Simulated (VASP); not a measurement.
## NiO2: single point with LDA

NiO2:

```xyz
3
Lattice="2.7628 0.0000 0.0000 -1.3814 2.3926 0.0000 0.0000 0.0000 4.2061" Properties=species:S:1:pos:R:3 pbc="T T T"
Ni    0.0000    0.0000    2.1031
O     1.3814    0.7975    3.0726
O     0.0000    1.5951    1.1335
```

This cell differs from its parent crystal: atoms shifted along a free coordinate, c/a of the conventional cell at fixed volume 1.5224.

```json
{"Program": "VASP 6.6.1", "Task": "single point", "Functional": "LDA", "Potentials or basis": "VASP PAW LDA potentials, release 64 (Ni_sv_GW, O)", "Cutoff": "700 eV", "k mesh": "12 × 12 × 6", "Occupations": "gaussian, width 0.05 eV", "Spin": "no spin polarisation", "Dipole correction": "no", "Further INCAR settings": "ALGO = Normal; EDIFF = 1e-06; NBANDS = 22"}
```

```yaml
Pressure: -6.7 GPa
Largest_force: 0.860 eV/Å
Band_gap_on_the_k_mesh: 0.67 eV (least direct gap 0.84 eV)
```

Forces in eV/Å, atoms in the order of the input:
```
Ni   0.000  0.000  0.000
O    0.000  0.000 -0.860
O    0.000  0.000  0.860
```

Stress tensor (GPa, compression positive):
```
-5.10  0.00  0.00
 0.00 -5.10  0.00
 0.00  0.00 -9.78
```

Levels at points of the mesh, in eV from the valence-band top:
```csv
k point,band 11,band 12,band 13,band 14,band 15,band 16,band 17,band 18,band 19,band 20
"(0.00, 0.00, 0.00)",-2.32,-1.21,-1.21,-0.70,-0.51,1.95,1.95,7.88,10.83,16.67
"(0.50, 0.00, 0.00)",-3.02,-2.86,-1.84,-1.84,-1.10,1.40,2.02,12.34,13.15,14.73
"(0.00, 0.00, 0.50)",-2.33,-2.33,-1.34,-1.34,-0.16,2.09,2.09,9.98,10.31,16.08
"(0.50, 0.00, 0.50)",-2.75,-1.92,-1.85,-1.56,-1.25,1.47,1.78,11.36,12.94,15.23
```

It took 94 s on 1 thread of Intel(R) Xeon(R) Platinum 8259CL CPU @ 2.50GHz (Skylake/Cascade Lake), on a shared host, peak memory 0.23 GiB.

Caveat: the cell stands under tension; the run has no spin polarisation. A k mesh can miss the band edges.
